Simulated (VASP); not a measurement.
The system is NdBi2S3.

```
Nd Bi S
1.0
     6.34971    0.00000    0.00000
    -3.17485    5.49901    0.00000
     0.00000    0.00000    4.68978
Nd Bi S
1 2 3
Direct
  0.00000 0.00000 0.19263
  0.66667 0.33333 0.49615
  0.33333 0.66667 0.49615
  0.00000 0.50000 0.99502
  0.50000 0.00000 0.99502
  0.50000 0.50000 0.99502
```

The cell was generated, and may not be a known phase.

| Property | Result |
| --- | --- |
| Program | VASP 6.6.1 |
| Task | relaxation of cell and atoms |
| Functional | PBE |
| Potentials or basis | VASP PAW PBE potentials, release 64 (Nd_3, Bi_d, S), 4f in core |
| Cutoff | 500 eV |
| k mesh | 3 × 3 × 4 |
| Occupations | gaussian, width 0.2 eV |
| Spin | no spin polarisation |

At the start: pressure -2.9 GPa; volume 27.29 Å³/atom.

Question: Where does the relaxation end?

Answer: Over 10 steps the energy falls by 162.7 meV/atom and the volume is 26.68 Å³/atom (-2.2 %); space group P6mm (No. 183, to 0.1 Å) before, P6/mmm (No. 191, to 0.1 Å).

Step by step:
```csv
step,energy change (eV),largest force (eV/Å),pressure (GPa),volume (Å³)
1,0.0000,1.5528,-2.86,163.75
2,-0.2281,1.4971,1.44,152.47
3,-0.2332,1.4820,2.40,150.47
4,-0.4499,1.2614,2.49,151.11
5,-0.8551,0.5292,3.05,152.69
6,-0.8724,0.1848,3.42,153.26
7,-0.7459,0.2542,-4.31,174.75
8,-0.9614,0.0533,-0.14,161.22
9,-0.9615,0.0504,-0.08,161.05
10,-0.9764,0.0296,-0.02,160.10
```

Final structure:
```
Nd Bi S
1.0
     6.57902    0.00000    0.00000
    -3.28951    5.69760    0.00000
     0.00000    0.00000    4.27115
Nd Bi S
1 2 3
Direct
  0.00000 0.00000 0.02739
  0.66667 0.33333 0.51946
  0.33333 0.66667 0.51946
  0.00000 0.50000 0.03456
  0.50000 0.00000 0.03456
  0.50000 0.50000 0.03456
```

Caveat: the k points lie up to 0.37 Å⁻¹ apart in the final cell, too coarse for converged energies and pressures of a metal; an odd number of electrons without spin polarisation forces a metal; a magnetic or distorted state may lie lower; the run has no spin polarisation.

The PBE cell relaxation behind this (6 atoms in its input) took 9.6 min on one MPI rank of Intel Xeon 6975P-C (Granite Rapids). Command: `mpirun -np 1 vasp_std > vasp.out`. The host was shared, so the time is rough.
